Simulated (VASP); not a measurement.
# SrCl2 in VASP: a series of runs, part 2 of 2

VASP 6.6.1. Earlier steps stand in the parts before.

**3. Single point, r2SCAN**

The input, POSCAR:

```
SrCl2
1.0
    4.4315527210      0.0000000000      0.0000000000
   -2.2157763605      3.8378372346      0.0000000000
    0.0000000000      0.0000000000     30.6433977160
Sr Cl
1 2
Direct
    0.0000000000      0.0000000000      0.2937011125
    0.3333333333      0.6666666667      0.3391457155
    0.6666666667      0.3333333333      0.2482565095
```

The input, INCAR.step1:

```
ALGO = Normal
DIPOL = 0.5 0.5 0.294
EDIFF = 1E-4
ENCUT = 520
GGA = PE
IDIPOL = 3
ISMEAR = 0
LASPH = T
LCHARG = F
LDIPOL = T
LREAL = F
LWAVE = T
NBANDS = 19
NELM = 100
PREC = Accurate
SIGMA = 0.01
```

The input, INCAR.step2:

```
ALGO = Normal
DIPOL = 0.5 0.5 0.294
EDIFF = 1E-6
ENCUT = 520
IDIPOL = 3
ISIF = 2
ISMEAR = 0
ISTART = 1
LASPH = T
LCHARG = F
LDIPOL = T
LMIXTAU = T
LREAL = F
LWAVE = F
METAGGA = R2SCAN
NBANDS = 19
NELM = 100
PREC = Accurate
SIGMA = 0.01
```

The input, KPOINTS:

```
k-points
0
Gamma
  6 6 1
```

Potentials or basis: VASP PAW PBE potentials, release 64 (Sr_sv, Cl).

Command:

```bash
$ cat potpaw_PBE.64/Sr_sv/POTCAR potpaw_PBE.64/Cl/POTCAR > POTCAR
$ cp INCAR.step1 INCAR
$ mpirun -np 1 vasp_std > vasp.out
$ cp INCAR.step2 INCAR
$ mpirun -np 1 vasp_std > vasp.out
```

OUTCAR:

```text
EDIFF = 1E-6
   ENCUT = 520
   ISIF = 2
   ISMEAR = 0
   ISTART = 1
   LASPH = T
   LREAL = F
   METAGGA = R2SCAN
   NELM = 100
   PREC = Accurate

 ion  position               nearest neighbor table
   1  0.000  0.000  0.294-   2 2.91   3 2.91   3 2.91   2 2.91   3 2.91   2 2.91
   2  0.333  0.667  0.339-   1 2.91   1 2.91   1 2.91
   3  0.667  0.333  0.248-   1 2.91   1 2.91   1 2.91

  LATTYP: Found a hexagonal cell.
 ALAT       =     4.4315527210
 C/A-ratio  =     6.9148218797

  Lattice vectors:

 A1 = (   4.4315527210,   0.0000000000,   0.0000000000)
 A2 = (  -2.2157763605,   3.8378372346,   0.0000000000)
 A3 = (   0.0000000000,   0.0000000000,  30.6433977160)

Analysis of symmetry for initial positions (statically):
=====================================================================
 Subroutine PRICEL returns:
 Original cell was already a primitive cell.

 Routine SETGRP: Setting up the symmetry group for a
 hexagonal supercell.

 Subroutine GETGRP returns: Found 12 space group operations
 (whereof  6 operations were pure point group operations)
 out of a pool of 24 trial point group operations.

The static configuration has the point symmetry C_3v.
 The point group associated with its full space group is D_3d.

Analysis of symmetry for dynamics (positions and initial velocities):
=====================================================================
 Subroutine PRICEL returns:
 Original cell was already a primitive cell.

 Routine SETGRP: Setting up the symmetry group for a
 hexagonal supercell.

 Subroutine GETGRP returns: Found 12 space group operations
 (whereof  6 operations were pure point group operations)
 out of a pool of 24 trial point group operations.

The dynamic configuration has the point symmetry C_3v.
 The point group associated with its full space group is D_3d.

 Subroutine INISYM returns: Found 12 space group operations
 (whereof  6 operations are pure point group operations),
 and found     1 'primitive' translations

[... 103 lines left out ...]
   METAGGA = R2SCAN    functional components
   LHFCALC =     F    Hartree Fock is set to
   AEXX    =    0.0000 exact exchange contribution
   IVDW    =     0    specifies the selected vdW correction
   LEPSILON=     F    determine dielectric tensor
   LRPA    =     F    only Hartree local field effects (RPA)
 non-spin polarized calculation
 Gauss-broadening in eV      SIGMA  =   0.01
  energy-cutoff  :      520.00
  volume of cell :      521.17
 maximum number of plane-waves:     14090
 NGX is ok and might be reduce to    36
   NGX = 17   NGY = 17   NGZ =113

 dipolmoment           0.000000      0.000000      0.000000 electrons x Angstroem

 number of electron      24.0000003 magnetization

 dipolmoment           0.000000      0.000000     -0.000000 electrons x Angstroem

 Free energy of the ion-electron system (eV)
  ---------------------------------------------------
  ext. energy  EPLUGINS =         0.00000000
  ---------------------------------------------------
  free energy    TOTEN  =       -35.40805683 eV

  energy without entropy =      -35.40805683  energy(sigma->0) =      -35.40805683

 E-fermi :  -6.9973     XC(G=0):  -1.6443

 val. band max:       -7.1020350418   @ k =   0.1667   0.1667   0.0000
 cond. band min:      -0.4844908159   @ k =   0.0000   0.0000   0.0000
 fundamental gap:      6.6175442259
 Fermi energy:        -6.9972980794

 k-point     1 :       0.0000    0.0000    0.0000
  band No.  band energies     occupation
      1     -40.4959      2.00000
      2     -22.1562      2.00000
      3     -21.8413      2.00000
      4     -21.8413      2.00000
      5     -20.1031      2.00000
      6     -19.5504      2.00000
[... 131 lines left out ...]
      6     -19.6602      2.00000
[... 11 lines left out ...]
     18       3.3851      0.00000
     19       3.9369      0.00000

------------------------ aborting loop because EDIFF is reached ----------------------------------------

 vacuum level on the upper side and lower side of the slab       (xc-potential included)        -0.006        -0.006

  FORCE on cell =-STRESS in cart. coord.  units (eV):
  Direction    XX          YY          ZZ          XY          YZ          ZX
  --------------------------------------------------------------------------------------
  -------------------------------------------------------------------------------------
  Total       -0.0046037     -0.0046037      0.0003808      0.0000000      0.0000000     -0.0000000
  in kB       -0.0141528     -0.0141528      0.0011706      0.0000000      0.0000000     -0.0000000
  external PRESSURE =      -0.0090450 kB  Pullay stress =       0.0000000 kB

 VOLUME and BASIS-vectors are now :
 -----------------------------------------------------------------------------
  energy-cutoff  :      520.00
  volume of cell :      521.17
      direct lattice vectors                 reciprocal lattice vectors
     4.431552721  0.000000000  0.000000000     0.225654542  0.130281711  0.000000000
    -2.215776361  3.837837235  0.000000000     0.000000000  0.260563421  0.000000000
     0.000000000  0.000000000 30.643397716     0.000000000  0.000000000  0.032633457

 POSITION                                       TOTAL-FORCE (eV/Angst)
 -----------------------------------------------------------------------------------
      0.00000      0.00000      9.00000        -0.000000      0.000000      0.000000
     -0.00000      2.55856     10.39258        -0.000000      0.000000      0.015188
      2.21578      1.27928      7.60742         0.000000     -0.000000     -0.015188
 -----------------------------------------------------------------------------------
    total drift:                               -0.000000     -0.000000      0.000015

  FREE ENERGIE OF THE ION-ELECTRON SYSTEM (eV)
  ---------------------------------------------------
  free  energy   TOTEN  =       -35.4080568255 eV

  energy  without entropy=      -35.4080568255  energy(sigma->0) =      -35.40805683

 vacuum level on the upper side and lower side of the slab         1.236         1.236
```

Run time: 17 min. Hardware: 1 thread of Intel Xeon 8259CL, shared host; peak memory 0.74 GiB.

What came out:

```yaml
Free_energy: -35.4081 eV
Largest_force: 0.015 eV/Å
Band_gap_on_the_k_mesh: 6.62 eV (least direct gap 6.70 eV)
```

Forces on the atoms (eV/Å):
```
Sr   0.000  0.000  0.000
Cl   0.000  0.000  0.015
Cl   0.000  0.000 -0.015
```

Caveat: the PAW data sets were made with another functional, which shifts forces and pressure a little.
